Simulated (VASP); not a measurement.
Here is a VASP 6.6.1 calculation.

Contents of POSCAR:

```
W
1.0
   -1.6018496800      1.6018496800      1.6018496800
    1.6018496800     -1.6018496800      1.6018496800
    1.6018496800      1.6018496800     -1.6018496800
W
1
Direct
    0.0000000000      0.0000000000      0.0000000000
```

Contents of INCAR.step1:

```
SYSTEM = W
PREC = Accurate ; ENCUT = 520
EDIFF = 1E-6 ; ISMEAR = -1
SIGMA = 0.1 ; LREAL = .False.
LASPH = .True. ; NELM = 150
ALGO = Normal ; ISIF = 2
LWAVE = .False. ; LCHARG = .True.
MAGMOM = 0.577 0.577 -0.577 ; LSORBIT = .True.
GGA_COMPAT = .False. ; LORBMOM = .True.
LMAXMIX = 4 ; GGA = CA
NBANDS = 25
```

Contents of KPOINTS.step1:

```
Automatic mesh
0
Gamma
  15 15 15
  0 0 0
```

The input INCAR.step2:

```
SYSTEM = W
PREC = Accurate ; ENCUT = 520
EDIFF = 1E-6 ; ISMEAR = -5
SIGMA = 0.1 ; LREAL = .False.
LASPH = .True. ; NELM = 150
ALGO = Normal ; ISIF = 2
LWAVE = .False. ; LCHARG = .False.
MAGMOM = 0.577 0.577 -0.577 ; LORBIT = 11
LSORBIT = .True. ; GGA_COMPAT = .False.
LORBMOM = .True. ; LMAXMIX = 4
GGA = CA ; NBANDS = 25
NEDOS = 1001 ; ICHARG = 11
```

KPOINTS.step2

```
Automatic mesh
0
Gamma
  23 23 23
  0 0 0
```

Potentials or basis: VASP PAW LDA potentials, release 64 (W_sv).

The run is started by

```sh
$ cat potpaw_LDA.64/W_sv/POTCAR > POTCAR
$ cp INCAR.step1 INCAR
$ cp KPOINTS.step1 KPOINTS
$ mpirun -np 1 vasp_ncl > vasp.out
$ cp INCAR.step2 INCAR
$ cp KPOINTS.step2 KPOINTS
$ mpirun -np 1 vasp_ncl > vasp.out
```

**Question.** Estimate the net moment.

**Answer.** 0.00 μB per cell.

Moments on the atoms (μB; x, y, z):
```
W   0.00 0.00 0.00
```

The VASP run behind this took 12 min (wall time) on one MPI rank of AMD EPYC 9R45 (Zen 5). The host was shared, so the time is rough.
